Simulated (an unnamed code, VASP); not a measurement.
# One calculation of Ta4O, two programs

The input INCAR:

```
SYSTEM = Ta4O
PREC = Accurate
ENCUT = 700
EDIFF = 1E-6
ISMEAR = -1
SIGMA = 0.05
LREAL = .False.
LASPH = .True.
NELM = 200
ALGO = Normal
ISIF = 2
LWAVE = .False.
LCHARG = .False.
LMAXMIX = 4
LDAU = .True.
LDAUTYPE = 2
LDAUL = 2 -1
LDAUU = 8 0
LDAUJ = 0 0
LDAUPRINT = 1
GGA = PS
NBANDS = 37
GGA_COMPAT = .False.
```

KPOINTS

```
Automatic mesh
0
Gamma
  8 8 4
  0 0 0
```

File POSCAR:

```
Ta4O
1.0
    3.2574970000      0.0000000000      0.0000000000
    0.0000000000      3.2574970000      0.0000000000
    0.0000000000      0.0000000000      7.4093410000
Ta O
4 1
Direct
    0.0000000000      0.0000000000      0.0000000000
    0.5000000000      0.5000000000      0.2168420000
    0.5000000000      0.5000000000      0.7831580000
    0.0000000000      0.0000000000      0.5000000000
    0.5000000000      0.5000000000      0.5000000000
```

Contents of input.yaml:

```yaml
crystal:
  lattice:
    - [3.257497, 0.0, 0.0]
    - [0.0, 3.257497, 0.0]
    - [0.0, 0.0, 7.409341]
  atoms:
    - { symbol: Ta, position: [0.0, 0.0, 0.0] }
    - { symbol: Ta, position: [0.5, 0.5, 0.216842] }
    - { symbol: Ta, position: [0.5, 0.5, 0.783158] }
    - { symbol: Ta, position: [0.0, 0.0, 0.5] }
    - { symbol: O, position: [0.5, 0.5, 0.5] }
hamiltonian:
  xc: pbesol
  pseudopotentials: { kind: paw }
  hubbard: { sites: [{ species: Ta, l: d, u_eff: 8.0 }] }
kpoints:
  mp_grid: { grid: [8, 8, 4] }
  band_path:
    path:
      - [[0.0, 0.0, 0.0], [0.0, 0.5, 0.0], [0.5, 0.5, 0.0], [0.0, 0.0, 0.0], [0.0, 0.0, 0.5], [0.0, 0.5, 0.5], [0.5, 0.5, 0.5], [0.0, 0.0, 0.5]]
      - [[0.0, 0.5, 0.0], [0.0, 0.5, 0.5]]
      - [[0.5, 0.5, 0.0], [0.5, 0.5, 0.5]]
    npoints: 14
scf:
  occupations: { method: fermi_dirac, width: 0.05 }
  n_extra_bands: 12
output:
  forces: true
  stress: true
  eigenvalues: true
  fatbands: false
  write_density: true
  write_potential: true
  elf: true
  volumetric_format: npy
```

Alike in both runs: functional PBEsol; k mesh 8 × 8 × 4; occupations fermi-dirac, width 0.05 eV; no spin polarisation; Hubbard terms Ta d U = 8.0 eV.

|  | VASP | unnamed code |
| --- | --- | --- |
| version | VASP 6.6.1 | unnamed code |
| potentials or method | VASP PAW PBE potentials, release 64 (Ta_sv_GW, O) | unnamed-code PAW |
| plane-wave cutoff (eV) | 700 | 420 |
| valence electrons in the cell | 58 | 58 |
| task | single point | band structure |

```tsv
	VASP	unnamed code	unnamed code less VASP
gap on the k mesh at the Fermi level (eV)	none	none	-
pressure (GPa)	17.9	12.4	-5.48
traceless stress, the component that is largest in VASP (GPa)	-2.42	-13.39	-10.966
rms of the force components (eV/Å)	0.370	0.212	-0.1577
```

VASP's potentials were made for PBE, not for PBEsol. The programs project onto different local orbitals, so the same U acts differently, and such runs can settle in different states. Atom by atom the forces differ by 0.158 eV/Å (rms over components). A gap of «none» marks a metal or a gap that the smearing closes.

Neither program's run includes spin-orbit coupling.

How long it took:

|  | VASP | unnamed code |
| --- | --- | --- |
| wall time | not given | 22 s |
| run on | 1 core | 2 threads |
| processor | Intel Xeon 6975P-C (Granite Rapids) | Intel Xeon Platinum 8259CL (Skylake/Cascade Lake) |
| launch command | `mpirun -np 1 vasp_std > vasp.out` | `dft run input.yaml --threads 2 --pin off --max-ram 5632MiB --backend cpu --events-out ev --progress --plain --runs-dir out` |

Each time is that of a single run on a shared host, so it is rough. A run may also have computed things that aren't shown. The unnamed code was a development build. These times show the scale of the cost.
